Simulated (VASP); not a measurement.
# WS2 (P6_3/mmc) in VASP: a series of runs

The runs below take WS2 through single point, with LDA.

Program: VASP 6.6.1. These are calculated values, not measurements. Logs are shortened: lines on timing, memory, paths and dates and some standing lists are left out, and cuts for length are marked.

### 1 The cell of the first run

It takes space group P6_3/mmc (No. 194, hexagonal). The conventional cell has a = 3.127 Å, b = 3.127 Å, c = 12.152 Å, α = 90.00°, β = 90.00°, γ = 120.00°. Within 3.2 Å of W (site symmetry -6m2) lie 6 S at 2.39 Å and 6 W at 3.13 Å. S (site symmetry 3m) has 3 W at 2.39 Å and 7 S at 3.12 to 3.13 Å within 3.2 Å.

### 2 Single point, LDA

Input file INCAR:

```
  PREC = Accurate
  ENCUT = 520
  EDIFF = 1E-7
  ISMEAR = 0
  SIGMA = 0.02
  LREAL = F
  LASPH = T
  NELM = 60
  ALGO = Normal
  ISIF = 2
  LWAVE = F
  LCHARG = F
  GGA = CA
  NBANDS = 35
```

Input file KPOINTS:

```
Automatic mesh
0
Gamma
  12 12 4
```

Input file POSCAR:

```
WS2
1.0
    3.1265905160      0.0000000000      0.0000000000
   -1.5632952580      2.7077068141      0.0000000000
    0.0000000000      0.0000000000     12.1520250223
W S
2 4
Direct
    0.3333333333      0.6666666667      0.2500000000
    0.6666666667      0.3333333333      0.7500000000
    0.3333333333      0.6666666667      0.6214323947
    0.6666666667      0.3333333333      0.1214323947
    0.3333333333      0.6666666667      0.8785676053
    0.6666666667      0.3333333333      0.3785676053
```

Potentials or basis: VASP PAW LDA potentials, release 64 (W_sv, S).

On the command line:

```
$ cat potpaw_LDA.64/W_sv/POTCAR potpaw_LDA.64/S/POTCAR > POTCAR
$ mpirun -np 1 vasp_std > vasp.out
```

OUTCAR:

```text
PREC = Accurate
   ENCUT = 520
   EDIFF = 1E-7
   ISMEAR = 0
   LREAL = F
   LASPH = T
   NELM = 60
   ISIF = 2
   GGA = CA

 ion  position               nearest neighbor table
   1  0.333  0.667  0.250-   4 2.39   6 2.39   4 2.39   6 2.39   4 2.39   6 2.39
   2  0.667  0.333  0.750-   3 2.39   5 2.39   3 2.39   5 2.39   3 2.39   5 2.39
   3  0.333  0.667  0.621-   2 2.39   2 2.39   2 2.39
   4  0.667  0.333  0.121-   1 2.39   1 2.39   1 2.39
   5  0.333  0.667  0.879-   2 2.39   2 2.39   2 2.39
   6  0.667  0.333  0.379-   1 2.39   1 2.39   1 2.39

  LATTYP: Found a hexagonal cell.
 ALAT       =     3.1265905160
 C/A-ratio  =     3.8866698278

  Lattice vectors:

 A1 = (   3.1265905160,   0.0000000000,   0.0000000000)
 A2 = (  -1.5632952580,   2.7077068141,   0.0000000000)
 A3 = (   0.0000000000,   0.0000000000,  12.1520250223)

Analysis of symmetry for initial positions (statically):
=====================================================================
 Subroutine PRICEL returns:
 Original cell was already a primitive cell.

 Routine SETGRP: Setting up the symmetry group for a
 hexagonal supercell.

 Subroutine GETGRP returns: Found 24 space group operations
 (whereof 12 operations were pure point group operations)
 out of a pool of 24 trial point group operations.

The static configuration has the point symmetry D_3d.
 The point group associated with its full space group is D_6h.

Analysis of symmetry for dynamics (positions and initial velocities):
=====================================================================
 Subroutine PRICEL returns:
 Original cell was already a primitive cell.

 Routine SETGRP: Setting up the symmetry group for a
 hexagonal supercell.

 Subroutine GETGRP returns: Found 24 space group operations
 (whereof 12 operations were pure point group operations)
 out of a pool of 24 trial point group operations.

The dynamic configuration has the point symmetry D_3d.
 The point group associated with its full space group is D_6h.

 Subroutine INISYM returns: Found 24 space group operations
 (whereof 12 operations are pure point group operations),
 and found     1 'primitive' translations

----------------------------------------------------------------------------------------

                                     Primitive cell

  volume of cell :     102.8777

  direct lattice vectors                    reciprocal lattice vectors
     3.126590516  0.000000000  0.000000000     0.319837214  0.184658102  0.000000000
    -1.563295258  2.707706814  0.000000000     0.000000000  0.369316203  0.000000000
[... 98 lines left out ...]
   NFREE  =      0    steps in history (QN), initial steepest desc. (CG)
   ISIF   =      2    stress and relaxation
   ISYM   =      2    0-nonsym 1-usesym 2-fastsym
   POTIM  = 0.5000    time-step for ionic-motion
   TEBEG  =    0.0;   TEEND  =   0.0 temperature during run
   PSTRESS=    0.0 pullay stress
   NELECT =      52.0000    total number of electrons
   NUPDOWN=      -1.0000    fix difference up-down
   EMIN   =  10.00;   EMAX   =-10.00  energy-range for DOS
   EFERMI =   0.00;   METHOD = LEGACY
   ISMEAR =     0;   SIGMA  =   0.02  broadening in eV -4-tet -1-fermi 0-gaus
   EFERMI_NEDOS =   21; number of points for ismear=-14 and -15
   IALGO  =     38    algorithm
   IMIX   =      4    mixing-type and parameters
     AMIX     =   0.40;   BMIX     =  1.00
     AMIX_MAG =   1.60;   BMIX_MAG =  1.00
  volume/ion in A,a.u.               =      17.15       115.71
  Fermi-wavevector in a.u.,A,eV,Ry     =   1.304074  2.464342 23.138184  1.700609
  Thomas-Fermi vector in A             =   2.435034
   LORBIT       =      0    0 simple, 1 ext, 2 COOP (PROOUT), +10 PAW based schemes
   GGA     = CA    functional components
   LHFCALC =     F    Hartree Fock is set to
   AEXX    =    0.0000 exact exchange contribution
   IVDW    =     0    specifies the selected vdW correction
   LEPSILON=     F    determine dielectric tensor
   LRPA    =     F    only Hartree local field effects (RPA)
 non-spin polarized calculation
 Gauss-broadening in eV      SIGMA  =   0.02
  energy-cutoff  :      520.00
  volume of cell :      102.88
 maximum number of plane-waves:      2792
 NGX is ok and might be reduce to    24

 number of electron      51.9999994 magnetization

 Free energy of the ion-electron system (eV)
  ---------------------------------------------------
  ext. energy  EPLUGINS =         0.00000000
  ---------------------------------------------------
  free energy    TOTEN  =       -52.52602130 eV

  energy without entropy =      -52.52602130  energy(sigma->0) =      -52.52602130

 E-fermi :   8.1085     XC(G=0): -11.4248

 val. band max:        7.7869902137   @ k =   0.0000   0.0000   0.0000
 cond. band min:       8.6360390578   @ k =   0.1667   0.1667   0.0000
 fundamental gap:      0.8490488440
 Fermi energy:         8.1084693252

 k-point     1 :       0.0000    0.0000    0.0000
  band No.  band energies     occupation
      1     -66.3651      2.00000
      2     -66.3651      2.00000
      3     -30.9275      2.00000
      4     -30.9274      2.00000
      5     -30.7067      2.00000
      6     -30.7067      2.00000
[... 901 lines left out ...]
     34      11.8991      0.00000
     35      13.5455      0.00000

 [... further k-points ...]

------------------------ aborting loop because EDIFF is reached ----------------------------------------

  FORCE on cell =-STRESS in cart. coord.  units (eV):
  Direction    XX          YY          ZZ          XY          YZ          ZX
  --------------------------------------------------------------------------------------
  -------------------------------------------------------------------------------------
  Total        0.2669213      0.2669213      0.2461527      0.0000000      0.0000000      0.0000000
  in kB        4.1569278      4.1569278      3.8334857      0.0000000      0.0000000      0.0000000
  external PRESSURE =       4.0491138 kB  Pullay stress =       0.0000000 kB

 VOLUME and BASIS-vectors are now :
 -----------------------------------------------------------------------------
  energy-cutoff  :      520.00
  volume of cell :      102.88
      direct lattice vectors                 reciprocal lattice vectors
     3.126590516  0.000000000  0.000000000     0.319837214  0.184658102  0.000000000
    -1.563295258  2.707706814  0.000000000     0.000000000  0.369316203  0.000000000
     0.000000000  0.000000000 12.152025022     0.000000000  0.000000000  0.082290811

 POSITION                                       TOTAL-FORCE (eV/Angst)
 -----------------------------------------------------------------------------------
     -0.00000      1.80514      3.03801        -0.000000     -0.000000      0.000000
      1.56330      0.90257      9.11402         0.000000      0.000000      0.000000
     -0.00000      1.80514      7.55166        -0.000000     -0.000000     -0.041894
      1.56330      0.90257      1.47565         0.000000      0.000000     -0.041894
     -0.00000      1.80514     10.67638        -0.000000     -0.000000      0.041894
      1.56330      0.90257      4.60036         0.000000     -0.000000      0.041894
 -----------------------------------------------------------------------------------
    total drift:                               -0.000000      0.000000     -0.000000

  FREE ENERGIE OF THE ION-ELECTRON SYSTEM (eV)
  ---------------------------------------------------
  free  energy   TOTEN  =       -52.5260212958 eV

  energy  without entropy=      -52.5260212958  energy(sigma->0) =      -52.52602130
```

OSZICAR:

```text
N       E                     dE             d eps       ncg     rms          rms(c)
DAV:   1     0.509430699993E+03    0.50943E+03   -0.28487E+04  4350   0.149E+03
DAV:   2    -0.230947766819E+02   -0.53253E+03   -0.51407E+03  4633   0.414E+02
DAV:   3    -0.544076432385E+02   -0.31313E+02   -0.30817E+02  4941   0.962E+01
DAV:   4    -0.551317852112E+02   -0.72414E+00   -0.72064E+00  4821   0.153E+01
DAV:   5    -0.551460395290E+02   -0.14254E-01   -0.14243E-01  4843   0.226E+00    0.405E+01
DAV:   6    -0.529228080415E+02    0.22232E+01   -0.72741E+00  4547   0.181E+01    0.169E+01
DAV:   7    -0.526872503122E+02    0.23556E+00   -0.25712E+00  4301   0.827E+00    0.681E+00
DAV:   8    -0.525287465983E+02    0.15850E+00   -0.40632E-01  4498   0.438E+00    0.204E+00
DAV:   9    -0.525291841383E+02   -0.43754E-03   -0.53076E-02  4785   0.114E+00    0.108E+00
DAV:  10    -0.525263844879E+02    0.27997E-02   -0.22688E-02  4738   0.975E-01    0.362E-01
DAV:  11    -0.525260602592E+02    0.32423E-03   -0.32655E-03  4351   0.353E-01    0.181E-01
DAV:  12    -0.525260288993E+02    0.31360E-04   -0.12290E-04  4555   0.688E-02    0.855E-02
DAV:  13    -0.525260228109E+02    0.60884E-05   -0.30262E-05  4606   0.338E-02    0.430E-02
DAV:  14    -0.525260223487E+02    0.46218E-06   -0.13252E-05  4647   0.222E-02    0.272E-02
DAV:  15    -0.525260215111E+02    0.83756E-06   -0.18321E-06  4561   0.921E-03    0.148E-02
DAV:  16    -0.525260213088E+02    0.20234E-06   -0.65846E-07  3930   0.328E-03    0.586E-03
DAV:  17    -0.525260212958E+02    0.13025E-07   -0.67147E-08  2351   0.119E-03
   1 F= -.52526021E+02 E0= -.52526021E+02  d E =-.120914-116
```

stdout:

```text
POSCAR found type information on POSCAR W S
 POSCAR found :  2 types and       6 ions
 scaLAPACK will be used
 LDA part: xc-table for (Slater(with rela. corr.)+CA(PZ))
 , standard interpolation
 POSCAR, INCAR and KPOINTS ok, starting setup
 FFT: planning ... GRIDC
 FFT: planning ... GRID_SOFT
 FFT: planning ... GRID
 WAVECAR not read
 entering main loop
```

Run time: 3.1 min. Hardware: 1 thread of Intel Xeon Platinum 8259CL at 2.50GHz (Skylake/Cascade Lake), shared host; peak memory 0.29 GiB.

What came out:

```
Free energy            : -52.5260 eV
Pressure               : 0.4 GPa
Largest force          : 0.042 eV/Å
Band gap on the k mesh : 0.85 eV (least direct gap 1.89 eV)
```

Forces in eV/Å, atoms in the order of the input:
```
W    0.000  0.000  0.000
W    0.000  0.000  0.000
S    0.000  0.000 -0.042
S    0.000  0.000 -0.042
S    0.000  0.000  0.042
S    0.000  0.000  0.042
```

Levels at points of the mesh, in eV from the valence-band top:
```
           k point  band 23  band 24  band 25  band 26  band 27  band 28  band 29  band 30
(0.00, 0.00, 0.00)    -2.24    -1.44    -1.40     0.00     2.32     2.32     2.33     2.33
(0.50, 0.00, 0.00)    -1.97    -1.78    -1.73    -1.59     2.33     2.38     2.55     2.94
(0.00, 0.00, 0.50)    -2.27    -2.27    -0.33    -0.33     2.31     2.31     2.31     2.31
(0.50, 0.00, 0.50)    -1.85    -1.85    -1.67    -1.67     2.35     2.35     2.78     2.78
```

Caveat: spin-orbit coupling is left out, which moves the levels of the heavy elements. A k mesh can miss the band edges.

### 3 Single point, LDA

Input file INCAR:

```
PREC = Accurate
ENCUT = 520
EDIFF = 1E-7
ISMEAR = 0
SIGMA = 0.05
LREAL = F
LASPH = T
NELM = 80
ALGO = Normal
ISIF = 2
LWAVE = F
LCHARG = F
GGA = CA
NBANDS = 35
```

KPOINTS is that of step 2.

POSCAR is that of step 2.

Potentials or basis: VASP PAW LDA potentials, release 64 (W_sv, S).

On the command line:

```
$ cat potpaw_LDA.64/W_sv/POTCAR potpaw_LDA.64/S/POTCAR > POTCAR
$ mpirun -np 1 vasp_std > vasp.out
```

Wall time 2.9 min (1 thread of Intel Xeon Platinum 8259CL at 2.50GHz (Skylake/Cascade Lake), shared host); peak memory 0.29 GiB.

It converged, with:

* Free energy: -52.5260 eV
* Pressure: 0.4 GPa
* Largest force: 0.042 eV/Å
* Band gap on the k mesh: 0.85 eV (least direct gap 1.89 eV)

Forces on the atoms (eV/Å):
```
W    0.000  0.000  0.000
W    0.000  0.000  0.000
S    0.000  0.000 -0.042
S    0.000  0.000 -0.042
S    0.000  0.000  0.042
S    0.000  0.000  0.042
```

Levels at points of the mesh, in eV from the valence-band top:
| k point | band 24 | band 25 | band 26 | band 27 | band 28 | band 29 |
| --- | --- | --- | --- | --- | --- | --- |
| (0.00, 0.00, 0.00) | -1.44 | -1.40 | 0.00 | 2.32 | 2.32 | 2.33 |
| (0.50, 0.00, 0.00) | -1.78 | -1.73 | -1.59 | 2.33 | 2.38 | 2.55 |
| (0.00, 0.00, 0.50) | -2.27 | -0.33 | -0.33 | 2.31 | 2.31 | 2.31 |
| (0.50, 0.00, 0.50) | -1.85 | -1.67 | -1.67 | 2.35 | 2.35 | 2.78 |

Caveat: spin-orbit coupling is left out, which moves the levels of the heavy elements. A k mesh can miss the band edges.
